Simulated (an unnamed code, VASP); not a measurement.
## One calculation of Be2Se, two programs

The input INCAR:

```
PREC     = Accurate       # precision mode
ENCUT    = 520            # plane-wave cutoff, eV
EDIFF    = 1E-7           # SCF threshold, eV
ISMEAR   = 0              # smearing method
SIGMA    = 0.1            # smearing width, eV
LREAL    = F              # projectors in reciprocal space
LASPH    = T              # aspherical terms in the spheres
NELM     = 100            # most SCF steps
ALGO     = Normal         # electronic algorithm
ISIF     = 2              # what is computed and relaxed
LWAVE    = F              # write WAVECAR
LCHARG   = T              # write CHGCAR
GGA      = PE             # functional
LELF     = T              # ELF
LVHAR    = T            
NBANDS   = 12             # bands
```

The input KPOINTS:

```
regular mesh
0
Gamma
  6 6 6
```

File POSCAR:

```
Be2Se
1.0
    0.0000000000      2.7043587900      2.7043587900
    2.7043587900      0.0000000000      2.7043587900
    2.7043587900      2.7043587900      0.0000000000
Be Se
2 1
Direct
    0.7500000000      0.7500000000      0.7500000000
    0.5000000000      0.5000000000      0.5000000000
    0.0000000000      0.0000000000      0.0000000000
```

Input for the unnamed code:

```yaml
crystal:
  lattice:
    - [0.0, 2.70435879, 2.70435879]
    - [2.70435879, 0.0, 2.70435879]
    - [2.70435879, 2.70435879, 0.0]
  atoms:
    - { symbol: Be, position: [0.75, 0.75, 0.75] }
    - { symbol: Be, position: [0.5, 0.5, 0.5] }
    - { symbol: Se, position: [0.0, 0.0, 0.0] }
basis:
  ecutwfc: 420
kpoints:
  mp_grid: { grid: [6, 6, 6] }
hamiltonian:
  xc: pbe
scf:
  occupations: { method: gaussian, width: 0.1 }
  lower_state_search: "off"
output:
  forces: true
  stress: true
  eigenvalues: true
```

Change from the starting cell: species swapped into the Cu2Se type (F-43m, No. 216).

Alike in both runs: task single point; functional PBE; k mesh 6 × 6 × 6; occupations gaussian, width 0.1 eV; no spin polarisation.

|  | VASP | unnamed code |
| --- | --- | --- |
| version | VASP 6.6.1 | unnamed code |
| potentials or method | VASP PAW PBE potentials, release 64 (Be, Se) | scalar-relativistic, plane waves, PAW |
| plane-wave cutoff (eV) | 520 | 420 |
| valence electrons in the cell | 10 | 20 |

The unnamed code gave:

| Property | Result |
| --- | --- |
| gap on the k mesh at the Fermi level (eV) | none |
| pressure (GPa) | 4.5 |

Problem. Estimate VASP's values.

Solution. gap on the k mesh at the Fermi level (eV): none; pressure (GPa): 4.6.

A gap of «none» marks a metal or a gap that the smearing closes. VASP's potentials hold 10 valence electrons a cell and the unnamed code's 20, so a difference there can come from the potentials and not from the codes.

Cost of the runs:

|  | unnamed code | VASP |
| --- | --- | --- |
| wall time | 0.84 s | not given |
| run on | 1 thread | 1 core |
| processor | AMD EPYC 7R43 (Zen 3) | Intel Xeon 6975P-C (Granite Rapids) |
| launch command | `dft run input.yaml --threads 1 --pin off --max-ram 2560MiB --backend cpu --events-out ev --progress --plain --runs-dir out` | `mpirun -np 1 vasp_std > vasp.out` |

Each time is that of a single run on a shared host, so it is rough. A time includes anything else that the run computed. The unnamed code was a development build. These times show the scale of the cost.
